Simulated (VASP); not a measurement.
# MoN2 (Pbam) in VASP: a series of runs

The runs below take MoN2 through single point, with PBEsol.

Program: VASP 6.6.1. These are calculated values, not measurements. Logs are shortened: lines on timing, memory, paths and dates and some standing lists are left out, and cuts for length are marked.

**1. The cell of the first run**

It takes space group Pbam (No. 55, orthorhombic). The conventional cell has a = 3.965 Å, b = 4.608 Å, c = 2.728 Å, α = 90.00°, β = 90.00°, γ = 90.00°. Within 2.9 Å of Mo (site symmetry 2/m) lie 12 N at 2.12 to 2.83 Å and 2 Mo at 2.73 Å. Within 1.8 Å of N (site symmetry m) lie 1 N at 1.37 Å.

**2. Single point, PBEsol (strain -0.0750 x Voigt [1, -1, 0, 0, 0, 0])**

INCAR

```
PREC = Accurate
ENCUT = 520
EDIFF = 1E-6
ISMEAR = 0
SIGMA = 0.15
LREAL = False
LASPH = True
NELM = 100
ALGO = Normal
ISIF = 2
LWAVE = False
LCHARG = False
GGA = PS
NBANDS = 33
```

KPOINTS

```
Automatic mesh
0
Gamma
  12 12 18
```

POSCAR

```
MoN2
1.0
    3.9651482429      0.0000000000      0.0000000000
    0.0000000000      4.6081452553      0.0000000000
    0.0000000000      0.0000000000      2.7284347069
Mo N
2 4
Direct
    0.5000000000      0.5000000000      0.0000000000
    0.0000000000      0.0000000000      0.0000000000
    0.8872955619      0.3872955619      0.5000000000
    0.1127044381      0.6127044381      0.5000000000
    0.3872955619      0.1127044381      0.5000000000
    0.6127044381      0.8872955619      0.5000000000
```

Potentials or basis: VASP PAW PBE potentials, release 64 (Mo_sv, N).

Started as:

```bash
cat potpaw_PBE.64/Mo_sv/POTCAR potpaw_PBE.64/N/POTCAR > POTCAR
mpirun -np 1 vasp_std > vasp.out
```

OUTCAR:

```text
PREC = Accurate
   ENCUT = 520
   EDIFF = 1E-6
   ISMEAR = 0
   LREAL = False
   LASPH = True
   NELM = 100
   ISIF = 2
   GGA = PS

 ion  position               nearest neighbor table
   1  0.500  0.500  0.000-   3 2.12   4 2.12   3 2.12   4 2.12   5 2.29   6 2.29   5 2.29   6 2.29
                             2 3.04   2 3.04   2 3.04   2 3.04
   2  0.000  0.000  0.000-   5 2.12   6 2.12   5 2.12   6 2.12   3 2.29   4 2.29   3 2.29   4 2.29
                             1 3.04   1 3.04   1 3.04   1 3.04
   3  0.887  0.387  0.500-   4 1.37   1 2.12   1 2.12   2 2.29   2 2.29
   4  0.113  0.613  0.500-   3 1.37   1 2.12   1 2.12   2 2.29   2 2.29
   5  0.387  0.113  0.500-   6 1.37   2 2.12   2 2.12   1 2.29   1 2.29
   6  0.613  0.887  0.500-   5 1.37   2 2.12   2 2.12   1 2.29   1 2.29

  LATTYP: Found a simple orthorhombic cell.
 ALAT       =     2.7284347069
 B/A-ratio  =     1.4532685106
 C/A-ratio  =     1.6889336746

  Lattice vectors:

 A1 = (   0.0000000000,   0.0000000000,   2.7284347069)
 A2 = (   3.9651482429,   0.0000000000,   0.0000000000)
 A3 = (   0.0000000000,   4.6081452553,   0.0000000000)

Analysis of symmetry for initial positions (statically):
=====================================================================
 Subroutine PRICEL returns:
 Original cell was already a primitive cell.

 Routine SETGRP: Setting up the symmetry group for a
 simple orthorhombic supercell.

 Subroutine GETGRP returns: Found  8 space group operations
 (whereof  4 operations were pure point group operations)
 out of a pool of  8 trial point group operations.

The static configuration has the point symmetry C_2h.
 The point group associated with its full space group is D_2h.

Analysis of symmetry for dynamics (positions and initial velocities):
=====================================================================
 Subroutine PRICEL returns:
 Original cell was already a primitive cell.

 Routine SETGRP: Setting up the symmetry group for a
 simple orthorhombic supercell.

 Subroutine GETGRP returns: Found  8 space group operations
 (whereof  4 operations were pure point group operations)
 out of a pool of  8 trial point group operations.

The dynamic configuration has the point symmetry C_2h.
 The point group associated with its full space group is D_2h.

 Subroutine INISYM returns: Found  8 space group operations
 (whereof  4 operations are pure point group operations),
 and found     1 'primitive' translations

----------------------------------------------------------------------------------------

                                     Primitive cell

  volume of cell :      49.8539

  direct lattice vectors                    reciprocal lattice vectors
     3.965148243  0.000000000  0.000000000     0.252197380  0.000000000  0.000000000
     0.000000000  4.608145255  0.000000000     0.000000000  0.217007048  0.000000000
     0.000000000  0.000000000  2.728434707     0.000000000  0.000000000  0.366510511

  length of vectors
     3.965148243  4.608145255  2.728434707     0.252197380  0.217007048  0.366510511

  position of ions in fractional coordinates (direct lattice)
     0.500000000  0.500000000  0.000000000
     0.000000000  0.000000000  0.000000000
     0.887295562  0.387295562  0.500000000
     0.112704438  0.612704438  0.500000000
     0.387295562  0.112704438  0.500000000
     0.612704438  0.887295562  0.500000000

  ion indices of the primitive-cell ions
   primitive index   ion index
                 1           1
                 2           2
                 3           3
                 4           4
                 5           5
                 6           6

----------------------------------------------------------------------------------------

 KPOINTS: Automatic mesh

Automatic generation of k-mesh.
 Grid dimensions read from file:
 generate k-points for:   12   12   18

 Generating k-lattice:

  Cartesian coordinates                     Fractional coordinates (reciprocal lattice)
     0.021016448  0.000000000  0.000000000     0.083333333  0.000000000  0.000000000
     0.000000000  0.018083921  0.000000000     0.000000000  0.083333333  0.000000000
     0.000000000  0.000000000  0.020361695     0.000000000  0.000000000  0.055555556

  Length of vectors
     0.021016448  0.018083921  0.020361695

  Shift w.r.t. Gamma in fractional coordinates (k-lattice)
     0.000000000  0.000000000  0.000000000

 Subroutine IBZKPT returns following result:
 ===========================================

 Found    490 irreducible k-points:

 Following reciprocal coordinates:
            Coordinates               Weight
  0.000000  0.000000  0.000000      1.000000
  0.083333  0.000000  0.000000      2.000000
  0.166667  0.000000  0.000000      2.000000
  0.250000  0.000000  0.000000      2.000000
  0.333333  0.000000  0.000000      2.000000
  0.416667  0.000000  0.000000      2.000000
[... 16 lines left out ...]
  0.083333  0.250000  0.000000      4.000000
  0.166667  0.250000  0.000000      4.000000
 [... further k-points ...]
   k-points           NKPTS =    490   k-points in BZ     NKDIM =    490   number of bands    NBANDS=     33
   number of dos      NEDOS =    301   number of ions     NIONS =      6
   total plane-waves  NPLWV =  21600
   dimension x,y,z NGX =    30 NGY =   36 NGZ =   20
   dimension x,y,z NGXF=    60 NGYF=   72 NGZF=   40
   ions per type =               2   4
   NGX,Y,Z   is equivalent  to a cutoff of  12.58, 12.99, 12.19 a.u.
   NGXF,Y,Z  is equivalent  to a cutoff of  25.16, 25.98, 24.37 a.u.
 SYSTEM =  unknown system
   PREC   = accura    normal or accurate (medium, high low for compatibility)
   ISTART =      0    job   : 0-new  1-cont  2-samecut
   ICHARG =      2    charge: 1-file 2-atom 10-const
   ISPIN  =      1    spin polarized calculation?
   LNONCOLLINEAR =      F non collinear calculations
   LSORBIT =      F    spin-orbit coupling
   LASPH  =      T    aspherical Exc in radial PAW
   ENCUT  =  520.0 eV  38.22 Ry    6.18 a.u.   7.37  8.57  5.07*2*pi/ulx,y,z
   NELM   =    100;   NELMIN=  2; NELMDL= -5     # of ELM steps
   EDIFF  = 0.1E-05   stopping-criterion for ELM
   LREAL  =      F    real-space projection
   EDIFFG = 0.1E-04   stopping-criterion for IOM
   NSW    =      0    number of steps for IOM
   IBRION =     -1    ionic relax: 0-MD 1-quasi-New 2-CG
   NFREE  =      0    steps in history (QN), initial steepest desc. (CG)
   ISIF   =      2    stress and relaxation
   ISYM   =      2    0-nonsym 1-usesym 2-fastsym
   POTIM  = 0.5000    time-step for ionic-motion
   TEBEG  =    0.0;   TEEND  =   0.0 temperature during run
   PSTRESS=    0.0 pullay stress
   NELECT =      48.0000    total number of electrons
   NUPDOWN=      -1.0000    fix difference up-down
   EMIN   =  10.00;   EMAX   =-10.00  energy-range for DOS
   EFERMI =   0.00;   METHOD = LEGACY
   ISMEAR =     0;   SIGMA  =   0.15  broadening in eV -4-tet -1-fermi 0-gaus
   EFERMI_NEDOS =   21; number of points for ismear=-14 and -15
   IALGO  =     38    algorithm
   IMIX   =      4    mixing-type and parameters
     AMIX     =   0.40;   BMIX     =  1.00
     AMIX_MAG =   1.60;   BMIX_MAG =  1.00
  volume/ion in A,a.u.               =       8.31        56.07
  Fermi-wavevector in a.u.,A,eV,Ry     =   1.616549  3.054835 35.555159  2.613230
  Thomas-Fermi vector in A             =   2.711117
   LORBIT       =      0    0 simple, 1 ext, 2 COOP (PROOUT), +10 PAW based schemes
   GGA     = PS    functional components
   LHFCALC =     F    Hartree Fock is set to
   AEXX    =    0.0000 exact exchange contribution
   IVDW    =     0    specifies the selected vdW correction
   LEPSILON=     F    determine dielectric tensor
   LRPA    =     F    only Hartree local field effects (RPA)
 non-spin polarized calculation
 Gauss-broadening in eV      SIGMA  =   0.15
  energy-cutoff  :      520.00
  volume of cell :       49.85
 maximum number of plane-waves:      1365
 NGX is ok and might be reduce to    30

 number of electron      48.0000003 magnetization

 Free energy of the ion-electron system (eV)
  ---------------------------------------------------
  ext. energy  EPLUGINS =         0.00000000
  ---------------------------------------------------
  free energy    TOTEN  =       -57.76892486 eV

  energy without entropy =      -57.75175296  energy(sigma->0) =      -57.76033891

 E-fermi :  12.8521     XC(G=0): -14.1326

 val. band max:       12.8515336531   @ k =   0.2500   0.4167   0.1111
 cond. band min:      12.8600855377   @ k =   0.1667   0.2500   0.0000
 fundamental gap:      0.0085518846
 Fermi energy:        12.8520730748

 k-point     1 :       0.0000    0.0000    0.0000
  band No.  band energies     occupation
      1     -49.1495      2.00000
      2     -49.0786      2.00000
      3     -23.5016      2.00000
      4     -23.3491      2.00000
      5     -23.0453      2.00000
      6     -23.0326      2.00000
[... 25 lines left out ...]
     32      19.2576      0.00000
     33      20.6040      0.00000

 k-point     2 :       0.0833    0.0000    0.0000
  band No.  band energies     occupation
      1     -49.1482      2.00000
      2     -49.0798      2.00000
      3     -23.4939      2.00000
      4     -23.3477      2.00000
      5     -23.0532      2.00000
      6     -23.0423      2.00000
[... 25 lines left out ...]
     32      19.1530      0.00000
     33      20.6587      0.00000
[... 754 lines left out ...]
     32      18.5452      0.00000
     33      19.8669      0.00000

 k-point    24 :       0.1667    0.2500    0.0000
  band No.  band energies     occupation
      1     -49.1355      2.00000
      2     -49.0921      2.00000
      3     -23.4678      2.00000
      4     -23.2547      2.00000
      5     -23.2192      2.00000
      6     -23.0311      2.00000
[... 25 lines left out ...]
     32      18.3200      0.00000
     33      19.6881      0.00000

 [... further k-points ...]

------------------------ aborting loop because EDIFF is reached ----------------------------------------

  FORCE on cell =-STRESS in cart. coord.  units (eV):
  Direction    XX          YY          ZZ          XY          YZ          ZX
  --------------------------------------------------------------------------------------
  -------------------------------------------------------------------------------------
  Total       16.0453639    -10.6720210      2.7380134     -0.0000000      0.0000000      0.0000000
  in kB      515.6570971   -342.9715521     87.9927707     -0.0000000      0.0000000      0.0000000
  external PRESSURE =      86.8927719 kB  Pullay stress =       0.0000000 kB

 VOLUME and BASIS-vectors are now :
 -----------------------------------------------------------------------------
  energy-cutoff  :      520.00
  volume of cell :       49.85
      direct lattice vectors                 reciprocal lattice vectors
     3.965148243  0.000000000  0.000000000     0.252197380  0.000000000  0.000000000
     0.000000000  4.608145255  0.000000000     0.000000000  0.217007048  0.000000000
     0.000000000  0.000000000  2.728434707     0.000000000  0.000000000  0.366510511

 POSITION                                       TOTAL-FORCE (eV/Angst)
 -----------------------------------------------------------------------------------
      1.98257      2.30407      0.00000         0.000000     -0.000000      0.000000
      0.00000      0.00000      0.00000         0.000000     -0.000000      0.000000
      3.51826      1.78471      1.36422        -0.370857      0.544153     -0.000000
      0.44689      2.82343      1.36422         0.370857     -0.544153      0.000000
      1.53568      0.51936      1.36422        -0.370857     -0.544153     -0.000000
      2.42946      4.08879      1.36422         0.370857      0.544153      0.000000
 -----------------------------------------------------------------------------------
    total drift:                               -0.000000      0.000000     -0.000000

  FREE ENERGIE OF THE ION-ELECTRON SYSTEM (eV)
  ---------------------------------------------------
  free  energy   TOTEN  =       -57.7689248633 eV

  energy  without entropy=      -57.7517529632  energy(sigma->0) =      -57.76033891
```

Run time: 5.6 min. Hardware: 1 thread of Intel Xeon 8481C, shared host; peak memory 0.65 GiB.

What came out:

```
Free energy            : -57.7689 eV
Pressure               : 8.7 GPa
Largest force          : 0.659 eV/Å
Band gap on the k mesh : zero (bands 24 and 25 overlap by 1.67 eV)
```

Forces in eV/Å, atoms in the order of the input:
```
Mo   0.000  0.000  0.000
Mo   0.000  0.000  0.000
N   -0.371  0.544  0.000
N    0.371 -0.544  0.000
N   -0.371 -0.544  0.000
N    0.371  0.544  0.000
```

Stress tensor (GPa, compression positive):
```
 51.57   0.00   0.00
  0.00 -34.30   0.00
  0.00   0.00   8.80
```

Levels at points of the mesh, in eV from the Fermi level:
```csv
k point,band 21,band 22,band 23,band 24,band 25,band 26,band 27,band 28
"(0.00, 0.00, 0.00)",-3.66,-3.16,-1.90,-1.78,0.26,0.85,1.02,1.63
"(0.50, 0.00, 0.00)",-1.86,-1.86,-1.51,-1.51,-0.23,-0.23,3.15,3.15
"(0.00, 0.50, 0.00)",-2.68,-2.68,-0.85,-0.85,-0.67,-0.67,1.54,1.54
"(0.50, 0.50, 0.00)",-0.83,-0.83,0.35,0.35,0.57,0.57,0.86,0.86
"(0.00, 0.00, 0.50)",-2.75,-1.71,0.18,0.72,0.91,1.93,2.50,2.67
"(0.50, 0.00, 0.50)",-2.57,-2.57,-0.92,-0.92,1.65,1.65,1.99,1.99
"(0.00, 0.50, 0.50)",-2.82,-2.82,-1.30,-1.30,2.81,2.81,3.58,3.58
"(0.50, 0.50, 0.50)",-5.15,-5.15,-1.33,-1.33,2.53,2.53,3.29,3.29
```

Caveat: the cell differs from its parent crystal (strain -0.0750 x Voigt [1, -1, 0, 0, 0, 0]); the stress differs along the axes, from -34 to 52 GPa; the PAW data sets were made with another functional, which shifts forces and pressure a little.

**3. Single point, PBEsol (strain +0.0562 x Voigt [1, -1, 0, 0, 0, 0])**

INCAR

```
ALGO = Normal
EDIFF = 1E-6
ENCUT = 520
GGA = PS
ISIF = 2
ISMEAR = 0
LASPH = T
LCHARG = F
LREAL = F
LWAVE = F
NBANDS = 33
NELM = 60
PREC = Accurate
SIGMA = 0.15
```

KPOINTS

```
k-points
0
Gamma
  12 12 18
```

Edit POSCAR of step 2 so:

```diff
@@ -2,4 +2,4 @@
 1.0
-    3.9651482429      0.0000000000      0.0000000000
-    0.0000000000      4.6081452553      0.0000000000
+    4.5275562964      0.0000000000      0.0000000000
+    0.0000000000      4.0457372018      0.0000000000
     0.0000000000      0.0000000000      2.7284347069
```

Potentials or basis: VASP PAW PBE potentials, release 64 (Mo_sv, N).

Started as:

```bash
cat potpaw_PBE.64/Mo_sv/POTCAR potpaw_PBE.64/N/POTCAR > POTCAR
mpirun -np 1 vasp_std > vasp.out
```

Wall time 4.4 min (1 thread of Intel Xeon 8481C, shared host); peak memory 0.65 GiB.

It converged, with:

```yaml
Free_energy: -58.2187 eV
Pressure: 5.2 GPa
Largest_force: 0.521 eV/Å
Band_gap_on_the_k_mesh: zero (bands 24 and 25 overlap by 2.12 eV)
```

Forces in eV/Å, atoms in the order of the input:
```
Mo   0.000  0.000  0.000
Mo   0.000  0.000  0.000
N    0.376 -0.361  0.000
N   -0.376  0.361  0.000
N    0.376  0.361  0.000
N   -0.376 -0.361  0.000
```

Stress tensor (GPa, compression positive):
```
-27.12   0.00   0.00
  0.00  37.90   0.00
  0.00   0.00   4.90
```

Levels at points of the mesh, in eV from the Fermi level:
| k point | band 22 | band 23 | band 24 | band 25 | band 26 | band 27 |
| --- | --- | --- | --- | --- | --- | --- |
| (0.00, 0.00, 0.00) | -3.13 | -2.07 | -1.81 | 0.36 | 0.81 | 1.06 |
| (0.50, 0.00, 0.00) | -2.52 | -0.91 | -0.91 | -0.64 | -0.64 | 1.73 |
| (0.00, 0.50, 0.00) | -1.91 | -1.47 | -1.47 | -0.27 | -0.27 | 2.93 |
| (0.50, 0.50, 0.00) | -0.86 | 0.41 | 0.41 | 0.58 | 0.58 | 0.94 |
| (0.00, 0.00, 0.50) | -1.79 | 0.41 | 0.98 | 1.22 | 2.04 | 2.58 |
| (0.50, 0.00, 0.50) | -2.74 | -1.26 | -1.26 | 2.84 | 2.84 | 3.57 |
| (0.00, 0.50, 0.50) | -2.54 | -0.98 | -0.98 | 2.06 | 2.06 | 2.18 |
| (0.50, 0.50, 0.50) | -5.27 | -1.38 | -1.38 | 2.56 | 2.56 | 3.44 |

Caveat: the cell differs from its parent crystal (strain +0.0562 x Voigt [1, -1, 0, 0, 0, 0]); the stress differs along the axes, from -27 to 38 GPa; the PAW data sets were made with another functional, which shifts forces and pressure a little.
